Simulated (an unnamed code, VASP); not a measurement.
Al3Pd: VASP beside the unnamed code

INCAR

```
ALGO = Normal ; EDIFF = 1E-6
EDIFFG = -0.04 ; ENCUT = 600
GGA = PE ; IBRION = 2
ISIF = 3 ; ISMEAR = 0
LASPH = True ; LCHARG = False
LREAL = False ; LWAVE = False
NELM = 80 ; NSW = 90
PREC = Accurate ; SIGMA = 0.1
```

KPOINTS

```
k-points
0
Gamma
  6 6 2
```

File POSCAR:

```
Al3Pd
1.0
    2.5686872194     -1.4787059980      0.0000000000
    2.5686872194      1.4787059980      0.0000000000
   -0.2203926895      0.0000000000      8.4400622772
Al Pd
3 1
Direct
    0.5773556510      0.5773556510      0.0001189512
    0.2553158928      0.2553158928      0.7347604971
    0.2390292313      0.2390292313      0.2651226767
    0.9159834888      0.9159834888      0.4999978750
```

Input for the unnamed code:

```yaml
crystal:
  lattice:
    - [2.5686872194, -1.478705998, 0.0]
    - [2.5686872194, 1.478705998, 0.0]
    - [-0.2203926895, 0.0, 8.4400622772]
  atoms:
    - { symbol: Al, position: [0.577355651, 0.577355651, 0.0001189512] }
    - { symbol: Al, position: [0.2553158928, 0.2553158928, 0.7347604971] }
    - { symbol: Al, position: [0.2390292313, 0.2390292313, 0.2651226767] }
    - { symbol: Pd, position: [0.9159834888, 0.9159834888, 0.499997875] }
basis:
  ecutwfc: 420
kpoints:
  mp_grid: { grid: [6, 6, 2] }
hamiltonian:
  xc: pbe
scf:
  occupations: { method: gaussian, width: 0.1 }
  lower_state_search: "off"
output:
  forces: true
  stress: true
  eigenvalues: true
relax:
  adjacent_minimum: "off"
  f_tol: 0.04
  max_steps: 70
  cell: { stress_tol: 0.4 }
```

Change from the starting cell: the structure that the rattled cell fell into.

Alike in both runs: task relaxation of cell and atoms; functional PBE; k mesh 6 × 6 × 2; occupations gaussian, width 0.1 eV; no spin polarisation.

```csv
,VASP,unnamed code
version,VASP 6.6.1,unnamed code
potentials or method,"VASP PAW PBE potentials, release 64 (Al, Pd), cutoff 600 eV","scalar-relativistic, plane waves, PAW"
valence electrons in the cell,19,27
```

VASP gave:

```
gap on the k mesh at the Fermi level, each at its own relaxed structure (eV)  : none
relaxed volume (Å³/atom)                                                      : 15.98
relaxed length of the cell vector where the two differ most in proportion (Å) : 2.976
```

Task: What did the unnamed code give for the same quantities?

Result: gap on the k mesh at the Fermi level, each at its own relaxed structure (eV): none; relaxed volume (Å³/atom): 16.01; relaxed length of the cell vector where the two differ most in proportion (Å): 2.968.

A gap of «none» marks a metal or a gap that the smearing closes. VASP's potentials hold 19 valence electrons a cell and the unnamed code's 27, so a difference there can come from the potentials and not from the codes.

The k mesh is coarse, so the values compare programs but aren't converged.

Cost of the runs:

- unnamed code: 53 s of wall time on 1 thread of an Intel Xeon Platinum 8259CL (Skylake/Cascade Lake), started by `dft run input.yaml --threads 1 --pin off --max-ram 2560MiB --backend cpu --events-out ev --progress --plain --runs-dir out`.

Each run was timed once on a host shared with other jobs, which can slow it. The unnamed code's time covers its whole relaxation, of 13 steps. The unnamed code was a development build.
